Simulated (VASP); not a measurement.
# Tl7Hg4 (a cell with a defect) in VASP: single point with PBE

Aim: the single point of Tl7Hg4 (a cell with a defect) with PBE.

All numbers are computed with VASP 6.6.1; they aren't measurements. Logs are shortened: lines on timing, memory, paths and dates and some standing lists are left out, and cuts for length are marked.

## Step 1: The cell of the first run

The cell holds a defect, 11 atoms: a = 9.684 Å, b = 6.029 Å, c = 6.213 Å, α = 103.36°, β = 77.72°, γ = 100.79°.

## Step 2: Single point, PBE

File INCAR:

```
PREC     = Accurate       # precision mode
ENCUT    = 400            # plane-wave cutoff, eV
EDIFF    = 1E-6           # SCF threshold, eV
ISMEAR   = -1             # smearing method
SIGMA    = 0.1            # smearing width, eV
LREAL    = F              # projectors in reciprocal space
LASPH    = T              # aspherical terms in the spheres
NELM     = 120            # most SCF steps
ALGO     = Normal         # electronic algorithm
ISIF     = 2              # what is computed and relaxed
LWAVE    = F              # write WAVECAR
LCHARG   = T              # write CHGCAR
GGA      = PE             # functional
LELF     = T              # ELF
LVHAR    = T            
NBANDS   = 80             # bands
GGA_COMPAT= F
```

File KPOINTS:

```
regular mesh
0
Gamma
  2 4 4
```

File POSCAR:

```
Tl7Hg4
1.0
    0.1218930000      7.6637270000      5.9182140000
    3.7210950000     -3.7395180000      2.9184010000
    3.8695980000      3.8747160000     -2.9356500000
Hg Tl
4 7
Direct
    0.1328860000      0.1125440000      0.8792450000
    0.6185390000      0.6272280000      0.3771110000
    0.3825050000      0.3738950000      0.6122100000
    0.8738710000      0.8543010000      0.1233290000
    0.3311080000      0.8331660000      0.4810450000
    0.8271820000      0.3266510000      0.9766350000
    0.0764190000      0.2532300000      0.4348980000
    0.5841260000      0.7685400000      0.9207720000
    0.1705450000      0.6755740000      0.0219470000
    0.4209160000      0.2682330000      0.0828130000
    0.9150640000      0.7566070000      0.5821320000
```

Potentials or basis: VASP PAW PBE potentials, release 64 (Hg, Tl_d).

On the command line:

```
$ cat potpaw_PBE.64/Hg/POTCAR potpaw_PBE.64/Tl_d/POTCAR > POTCAR
$ mpirun -np 1 vasp_std > vasp.out
```

OUTCAR:

```text
PREC = Accurate
   ENCUT = 400
   EDIFF = 1E-6
   ISMEAR = -1
   LREAL = F
   LASPH = T
   NELM = 120
   ISIF = 2
   GGA = PE

 ion  position               nearest neighbor table
   1  0.133  0.113  0.879-   4 3.00   3 3.03   9 3.07   5 3.15  10 3.20   7 3.25  11 3.25   9 3.27
                             7 3.31   6 3.33
   2  0.619  0.627  0.377-   3 2.83   4 2.92  10 3.13   5 3.14   8 3.24   8 3.25   6 3.27  11 3.28

   3  0.383  0.374  0.612-   2 2.83   1 3.03   5 3.14  10 3.16   5 3.21  10 3.24   7 3.28   8 3.30
                             9 3.32
   4  0.874  0.854  0.123-   2 2.92   1 3.00   6 3.07   9 3.14  11 3.16   8 3.22  11 3.23   6 3.32
                             7 3.33
   5  0.331  0.833  0.481-   2 3.14   3 3.14   1 3.15   3 3.21   9 3.40   9 3.65   8 3.79  10 3.84
                            10 3.87   7 3.87  11 3.90   7 3.94
   6  0.827  0.327  0.977-   4 3.07   2 3.27   4 3.32   1 3.33   9 3.61   7 3.69   8 3.72  10 3.81
                            11 3.83  11 3.85   8 3.99
   7  0.076  0.253  0.435-   1 3.25   3 3.28   1 3.31   4 3.33  11 3.34  11 3.52  10 3.58   6 3.69
                             5 3.87   9 3.88   5 3.94   9 3.95   9 4.11
   8  0.584  0.769  0.921-   4 3.22   2 3.24   2 3.25   3 3.30  10 3.40  11 3.44  10 3.51   6 3.72
                             5 3.79   9 3.87   6 3.99
   9  0.171  0.676  0.022-   1 3.07   4 3.14   1 3.27   3 3.32   5 3.40   6 3.61   5 3.65  11 3.81
                             8 3.87   7 3.88  10 3.89  10 3.91   7 3.95   7 4.11
  10  0.421  0.268  0.083-   2 3.13   3 3.16   1 3.20   3 3.24   8 3.40   8 3.51   7 3.58   6 3.81
                             5 3.84   5 3.87   9 3.89   9 3.91
  11  0.915  0.757  0.582-   4 3.16   4 3.23   1 3.25   2 3.28   7 3.34   8 3.44   7 3.52   9 3.81
                             6 3.83   6 3.85   5 3.90

  LATTYP: Found a triclinic cell.
 ALAT       =     6.2133126177
 B/A-ratio  =     1.2218790481
 C/A-ratio  =     1.8947057452
 COS(alpha) =     0.0044571353
 COS(beta)  =     0.4712580161
 COS(gamma) =     0.6348699981

  Lattice vectors:

 A1 = (   3.8695980000,   3.8747160000,  -2.9356500000)
 A2 = (   7.5906930000,   0.1351980000,  -0.0172490000)
 A3 = (   0.0266100000,  -0.0494930000, -11.7722650000)

Analysis of symmetry for initial positions (statically):
=====================================================================
 Subroutine PRICEL returns:
 Original cell was already a primitive cell.

 Routine SETGRP: Setting up the symmetry group for a
 triclinic supercell.

 Subroutine GETGRP returns: Found  1 space group operations
 (whereof  1 operations were pure point group operations)
 out of a pool of  2 trial point group operations.

The static configuration has the point symmetry C_1 .

Analysis of symmetry for dynamics (positions and initial velocities):
=====================================================================
 Subroutine PRICEL returns:
 Original cell was already a primitive cell.

 Routine SETGRP: Setting up the symmetry group for a
 triclinic supercell.

 Subroutine GETGRP returns: Found  1 space group operations
 (whereof  1 operations were pure point group operations)
 out of a pool of  2 trial point group operations.

The dynamic configuration has the point symmetry C_1 .

 Subroutine INISYM returns: Found  1 space group operations
 (whereof  1 operations are pure point group operations),
 and found     1 'primitive' translations

----------------------------------------------------------------------------------------

                                     Primitive cell

  volume of cell :     341.1928

  direct lattice vectors                    reciprocal lattice vectors
     0.121893000  7.663727000  5.918214000    -0.000967368  0.065115294  0.084669476
     3.721095000 -3.739518000  2.918401000     0.133148810 -0.068169500  0.085532988
     3.869598000  3.874716000 -2.935650000     0.130416272  0.063502226 -0.084917604

  length of vectors
     9.683637043  6.028897683  6.213312618     0.106816934  0.172312444  0.168083123

  position of ions in fractional coordinates (direct lattice)
     0.132886000  0.112544000  0.879245000
     0.618539000  0.627228000  0.377111000
     0.382505000  0.373895000  0.612210000
     0.873871000  0.854301000  0.123329000
     0.331108000  0.833166000  0.481045000
     0.827182000  0.326651000  0.976635000
     0.076419000  0.253230000  0.434898000
     0.584126000  0.768540000  0.920772000
     0.170545000  0.675574000  0.021947000
     0.420916000  0.268233000  0.082813000
     0.915064000  0.756607000  0.582132000

  ion indices of the primitive-cell ions
   primitive index   ion index
                 1           1
                 2           2
                 3           3
                 4           4
                 5           5
                 6           6
                 7           7
                 8           8
                 9           9
                10          10
                11          11

----------------------------------------------------------------------------------------

 KPOINTS: regular mesh

Automatic generation of k-mesh.
 Grid dimensions read from file:
 generate k-points for:    2    4    4

 Generating k-lattice:

  Cartesian coordinates                     Fractional coordinates (reciprocal lattice)
    -0.000483684  0.032557647  0.042334738     0.500000000  0.000000000 -0.000000000
     0.033287202 -0.017042375  0.021383247     0.000000000  0.250000000 -0.000000000
     0.032604068  0.015875556 -0.021229401     0.000000000  0.000000000  0.250000000

  Length of vectors
     0.053408467  0.043078111  0.042020781

  Shift w.r.t. Gamma in fractional coordinates (k-lattice)
     0.000000000  0.000000000  0.000000000

 Subroutine IBZKPT returns following result:
 ===========================================

 Found     20 irreducible k-points:

 Following reciprocal coordinates:
            Coordinates               Weight
  0.000000  0.000000  0.000000      1.000000
  0.500000 -0.000000 -0.000000      1.000000
  0.000000  0.250000  0.000000      2.000000
  0.500000  0.250000  0.000000      2.000000
  0.000000  0.500000  0.000000      1.000000
  0.500000  0.500000  0.000000      1.000000
[... 12 lines left out ...]
  0.000000  0.500000  0.500000      1.000000
  0.500000  0.500000  0.500000      1.000000
   k-points           NKPTS =     20   k-points in BZ     NKDIM =     20   number of bands    NBANDS=     80
   number of dos      NEDOS =    301   number of ions     NIONS =     11
   total plane-waves  NPLWV = 107520
   dimension x,y,z NGX =    64 NGY =   40 NGZ =   42
   dimension x,y,z NGXF=   128 NGYF=   80 NGZF=   84
   ions per type =               4   7
   NGX,Y,Z   is equivalent  to a cutoff of  10.99, 11.03, 11.24 a.u.
   NGXF,Y,Z  is equivalent  to a cutoff of  21.97, 22.06, 22.48 a.u.
 SYSTEM =  unknown system
   PREC   = accura    normal or accurate (medium, high low for compatibility)
   ISTART =      0    job   : 0-new  1-cont  2-samecut
   ICHARG =      2    charge: 1-file 2-atom 10-const
   ISPIN  =      1    spin polarized calculation?
   LNONCOLLINEAR =      F non collinear calculations
   LSORBIT =      F    spin-orbit coupling
   LASPH  =      T    aspherical Exc in radial PAW
   ENCUT  =  400.0 eV  29.40 Ry    5.42 a.u.  15.79  9.83 10.13*2*pi/ulx,y,z
   NELM   =    120;   NELMIN=  2; NELMDL= -5     # of ELM steps
   EDIFF  = 0.1E-05   stopping-criterion for ELM
   LREAL  =      F    real-space projection
   EDIFFG = 0.1E-04   stopping-criterion for IOM
   NSW    =      0    number of steps for IOM
   IBRION =     -1    ionic relax: 0-MD 1-quasi-New 2-CG
   NFREE  =      0    steps in history (QN), initial steepest desc. (CG)
   ISIF   =      2    stress and relaxation
   ISYM   =      2    0-nonsym 1-usesym 2-fastsym
   POTIM  = 0.5000    time-step for ionic-motion
   TEBEG  =    0.0;   TEEND  =   0.0 temperature during run
   PSTRESS=    0.0 pullay stress
   NELECT =     139.0000    total number of electrons
   NUPDOWN=      -1.0000    fix difference up-down
   EMIN   =  10.00;   EMAX   =-10.00  energy-range for DOS
   EFERMI =   0.00;   METHOD = LEGACY
   ISMEAR =    -1;   SIGMA  =   0.10  broadening in eV -4-tet -1-fermi 0-gaus
   EFERMI_NEDOS =   21; number of points for ismear=-14 and -15
   IALGO  =     38    algorithm
   IMIX   =      4    mixing-type and parameters
     AMIX     =   0.40;   BMIX     =  1.00
     AMIX_MAG =   1.60;   BMIX_MAG =  1.00
  volume/ion in A,a.u.               =      31.02       209.32
  Fermi-wavevector in a.u.,A,eV,Ry     =   1.213612  2.293394 20.039391  1.472854
  Thomas-Fermi vector in A             =   2.349058
   LORBIT       =      0    0 simple, 1 ext, 2 COOP (PROOUT), +10 PAW based schemes
   GGA     = PE    functional components
   LHFCALC =     F    Hartree Fock is set to
   AEXX    =    0.0000 exact exchange contribution
   IVDW    =     0    specifies the selected vdW correction
   LEPSILON=     F    determine dielectric tensor
   LRPA    =     F    only Hartree local field effects (RPA)
 non-spin polarized calculation
  energy-cutoff  :      400.00
  volume of cell :      341.19
 maximum number of plane-waves:      6227
 NGX is ok and might be reduce to    64
   NGX = 31   NGY = 19   NGZ = 21

 number of electron     138.9999988 magnetization

 Free energy of the ion-electron system (eV)
  ---------------------------------------------------
  ext. energy  EPLUGINS =         0.00000000
  ---------------------------------------------------
  free energy    TOTEN  =       -15.46015645 eV

  energy without entropy =      -15.28155573  energy(sigma->0) =      -15.37085609

 E-fermi :   4.2088     XC(G=0):  -9.5214

 val. band max:        4.1993219151   @ k =   0.0000   0.0000   0.0000
 cond. band min:       4.2407158293   @ k =   0.5000   0.5000   0.5000
 fundamental gap:      0.0413939143
 Fermi energy:         4.2087840090

 k-point     1 :       0.0000    0.0000    0.0000
  band No.  band energies     occupation
      1      -7.4766      2.00000
      2      -7.4241      2.00000
      3      -7.4096      2.00000
      4      -7.4032      2.00000
      5      -7.3752      2.00000
      6      -7.3721      2.00000
[... 72 lines left out ...]
     79       7.0548      0.00000
     80       7.1737      0.00000

 k-point     2 :       0.5000   -0.0000   -0.0000
  band No.  band energies     occupation
      1      -7.4381      2.00000
      2      -7.4244      2.00000
      3      -7.4147      2.00000
      4      -7.4056      2.00000
      5      -7.4039      2.00000
      6      -7.3886      2.00000
[... 72 lines left out ...]
     79       7.1252      0.00000
     80       7.3154      0.00000
[... 1409 lines left out ...]
     79       7.7587      0.00000
     80       7.8654      0.00000

 k-point    20 :       0.5000    0.5000    0.5000
  band No.  band energies     occupation
      1      -7.4468      2.00000
      2      -7.4323      2.00000
      3      -7.4095      2.00000
      4      -7.3952      2.00000
      5      -7.3879      2.00000
      6      -7.3714      2.00000
[... 72 lines left out ...]
     79       7.8592      0.00000
     80       8.2427      0.00000

------------------------ aborting loop because EDIFF is reached ----------------------------------------

  FORCE on cell =-STRESS in cart. coord.  units (eV):
  Direction    XX          YY          ZZ          XY          YZ          ZX
  --------------------------------------------------------------------------------------
  -------------------------------------------------------------------------------------
  Total        4.1398222      3.7526095      5.6525867     -0.2696080     -0.4735897      0.1976053
  in kB       19.4398263     17.6215483     26.5434840     -1.2660285     -2.2238884      0.9279173
  external PRESSURE =      21.2016196 kB  Pullay stress =       0.0000000 kB

 VOLUME and BASIS-vectors are now :
 -----------------------------------------------------------------------------
  energy-cutoff  :      400.00
  volume of cell :      341.19
      direct lattice vectors                 reciprocal lattice vectors
     0.121893000  7.663727000  5.918214000    -0.000967368  0.065115294  0.084669476
     3.721095000 -3.739518000  2.918401000     0.133148810 -0.068169500  0.085532988
     3.869598000  3.874716000 -2.935650000     0.130416272  0.063502226 -0.084917604

 POSITION                                       TOTAL-FORCE (eV/Angst)
 -----------------------------------------------------------------------------------
      3.83731      4.00437     -1.46626         0.217508     -0.188364     -0.005656
      3.86864      3.85598      4.38408         0.180805      0.238850      0.372905
      3.80693      3.90537      1.55769         0.043117      0.182461     -0.371064
      3.76269      3.98030      7.30290         0.423187     -0.263022      0.101173
      5.00210      1.28579      2.97890        -0.141159     -0.256254     -0.002355
      5.09551      8.90196      2.98168        -0.420318      0.039667     -0.104075
      2.63449      1.32380     -0.08542         0.176226     -0.282827      0.158455
      6.49403      5.17034      2.99683         0.192622     -0.289727      0.049192
      2.61959     -1.13427      2.91649         0.001950      0.406712     -0.014355
      1.36988      2.54360      3.03077        -0.427315      0.133480     -0.143583
      5.17956      6.43905      5.91469        -0.246623      0.279023     -0.040636
 -----------------------------------------------------------------------------------
    total drift:                                0.001275     -0.000860     -0.000805

  FREE ENERGIE OF THE ION-ELECTRON SYSTEM (eV)
  ---------------------------------------------------
  free  energy   TOTEN  =       -15.4601564457 eV

  energy  without entropy=      -15.2815557309  energy(sigma->0) =      -15.37085609
```

Wall time 4.7 min (1 thread of Intel Xeon Platinum 8375C at 2.90GHz (Ice Lake), shared host); peak memory 0.47 GiB.

Results:

| Item | Value |
| --- | --- |
| Free energy | -15.4602 eV |
| Pressure | 2.1 GPa |
| Largest force | 0.508 eV/Å |
| Band gap on the k mesh | zero (an odd number of electrons rules out a gap without spin polarisation) |

Forces on the atoms (eV/Å):
```
Hg   0.218 -0.188 -0.006
Hg   0.181  0.239  0.373
Hg   0.043  0.182 -0.371
Hg   0.423 -0.263  0.101
Tl  -0.141 -0.256 -0.002
Tl  -0.420  0.040 -0.104
Tl   0.176 -0.283  0.158
Tl   0.193 -0.290  0.049
Tl   0.002  0.407 -0.014
Tl  -0.427  0.133 -0.144
Tl  -0.247  0.279 -0.041
```

Stress tensor (GPa, compression positive):
```
 1.94 -0.13  0.09
-0.13  1.76 -0.22
 0.09 -0.22  2.65
```

Levels at points of the mesh, in eV from the Fermi level:
| k point | band 66 | band 67 | band 68 | band 69 | band 70 | band 71 | band 72 | band 73 |
| --- | --- | --- | --- | --- | --- | --- | --- | --- |
| (0.00, 0.00, 0.00) | -1.24 | -1.13 | -0.74 | -0.60 | -0.42 | -0.35 | -0.01 | 0.32 |
| (0.50, 0.00, 0.00) | -2.82 | -1.19 | -0.71 | -0.59 | -0.41 | -0.07 | 0.13 | 0.42 |
| (0.00, 0.50, 0.00) | -2.17 | -0.90 | -0.68 | -0.15 | 0.05 | 0.44 | 0.69 | 0.94 |
| (0.50, 0.50, 0.00) | -1.67 | -1.29 | -1.18 | -0.93 | -0.43 | -0.31 | 0.56 | 0.95 |
| (0.00, 0.00, 0.50) | -2.27 | -1.02 | -0.42 | -0.31 | 0.48 | 0.54 | 0.89 | 1.16 |
| (0.50, 0.00, 0.50) | -1.76 | -0.94 | -0.71 | -0.59 | -0.08 | -0.05 | 0.37 | 1.11 |
| (0.00, 0.50, 0.50) | -2.70 | -1.18 | -0.13 | 0.14 | 1.35 | 1.54 | 1.67 | 1.99 |
| (0.50, 0.50, 0.50) | -1.97 | -0.92 | -0.50 | -0.34 | 0.03 | 0.69 | 1.91 | 2.01 |

Caveat: spin-orbit coupling is left out, which moves the levels of the heavy elements.

The gap in the log of VASP goes by the Fermi energy; the results here count the filled bands.